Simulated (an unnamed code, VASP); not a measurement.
W: VASP beside the unnamed code

INCAR

```
PREC     = Accurate       # precision mode
ENCUT    = 520            # plane-wave cutoff, eV
EDIFF    = 1E-6           # SCF threshold, eV
ISMEAR   = -1             # smearing method
SIGMA    = 0.2            # smearing width, eV
LREAL    = F              # projectors in reciprocal space
LASPH    = T              # aspherical terms in the spheres
NELM     = 80             # most SCF steps
ALGO     = Normal         # electronic algorithm
ISIF     = 2              # what is computed and relaxed
LWAVE    = F              # write WAVECAR
LCHARG   = F              # write CHGCAR
GGA      = CA             # functional
NBANDS   = 13             # bands
```

File KPOINTS:

```
regular mesh
0
Gamma
  14 14 14
```

File POSCAR:

```
W
1.0
   -1.5676867250      1.5676867250      1.5676867250
    1.5676867250     -1.5676867250      1.5676867250
    1.5676867250      1.5676867250     -1.5676867250
W
1
Direct
    0.0000000000      0.0000000000      0.0000000000
```

Input for the unnamed code:

```yaml
crystal:
  lattice:
    - [-1.567686725, 1.567686725, 1.567686725]
    - [1.567686725, -1.567686725, 1.567686725]
    - [1.567686725, 1.567686725, -1.567686725]
  atoms:
    - { symbol: W, position: [0.0, 0.0, 0.0] }
hamiltonian:
  xc: lda
  pseudopotentials:
    kind: paw
    paw:
      W: "pseudopotentials/W.paw"
basis:
  ecutwfc: 420
  fft_grid_basis: typed
kpoints:
  mp_grid: { grid: [14, 14, 14], shift: [0, 0, 0] }
magnetization:
  spin_polarized: false
scf:
  occupations: { method: fermi_dirac, width: 0.2 }
  lower_state_search: "off"
output:
  stress: true
```

Alike in both runs: task single point; functional LDA; k mesh 14 × 14 × 14; occupations fermi-dirac, width 0.2 eV; no spin polarisation.

|  | VASP | unnamed code |
| --- | --- | --- |
| version | VASP 6.6.1 | unnamed code |
| potentials or method | VASP PAW LDA potentials, release 64 (W_sv), cutoff 520 eV | plane waves (420 eV) with PAW, scalar-relativistic |
| valence electrons in the cell | 14 | 14 |

```tsv
	VASP	unnamed code	unnamed code less VASP
pressure (GPa)	2.1	0.1	-1.97
```

LDA's correlation is that of Perdew and Zunger in VASP and of Perdew and Wang (1992) in the unnamed code.

Neither program's run includes spin-orbit coupling.

Cost of the runs:

- unnamed code: 0.57 s of wall time on 2 threads of an Arm Neoverse V2, started by `dft run input.yaml --threads 2 --pin off --max-ram 5120MiB --backend cpu --events-out ev --progress --plain --runs-dir out`.

Each time is that of a single run on a host shared with other jobs, which can slow it. A time includes anything else that the run computed. The unnamed code was a development build. These times show the scale of the cost.
